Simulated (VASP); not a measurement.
Wanted: the native input for a VASP 6.6.1 run.

| Item | Value |
| --- | --- |
| Task | single point |
| Functional | PBE |
| Potentials or basis | VASP PAW PBE potentials, release 64 (La, O) |
| Cutoff | 600 eV |
| k mesh | 6 × 6 × 4 |
| Occupations | fermi-dirac, width 0.02 eV |
| Spin | no spin polarisation |
| Dipole correction | no |
| Further INCAR settings | ALGO = Normal; EDIFF = 1e-06; NBANDS = 28 |

The structure of La2O3 lies in POSCAR:

```
La2O3
1.0
    3.9307800000      0.0000000000      0.0000000000
   -1.9653900000      3.4041500000      0.0000000000
    0.0000000000      0.0000000000      6.1119500000
La O
2 3
Direct
    0.6666666667      0.3333333333      0.7537600000
    0.3333333333      0.6666666667      0.2462400000
    0.6666666667      0.3333333333      0.3541100000
    0.3333333333      0.6666666667      0.6458900000
    0.0000000000      0.0000000000      0.0000000000
```

One way to write it, as run:

INCAR

```
PREC = Accurate
ENCUT = 600
EDIFF = 1E-6
ISMEAR = -1
SIGMA = 0.02
LREAL = F
LASPH = T
NELM = 200
ALGO = Normal
ISIF = 2
LWAVE = F
LCHARG = F
GGA = PE
NBANDS = 28
GGA_COMPAT = F
LMAXMIX = 6
```

KPOINTS

```
regular mesh
0
Gamma
  6 6 4
```

Potentials or basis: VASP PAW PBE potentials, release 64 (La, O).

Command:

```bash
$ cat potpaw_PBE.64/La/POTCAR potpaw_PBE.64/O/POTCAR > POTCAR
$ mpirun -np 1 vasp_std > vasp.out
```

It gave:

```json
{
  "Pressure": "1.5 GPa",
  "Largest force": "0.012 eV/Å",
  "Band gap on the k mesh": "3.86 eV (least direct gap 3.98 eV)"
}
```

Caveat: spin-orbit coupling is left out, which moves the levels of the heavy elements.

It took 46 s on 1 thread of Intel Xeon 8481C, with other jobs on the host, peak memory 0.26 GiB.
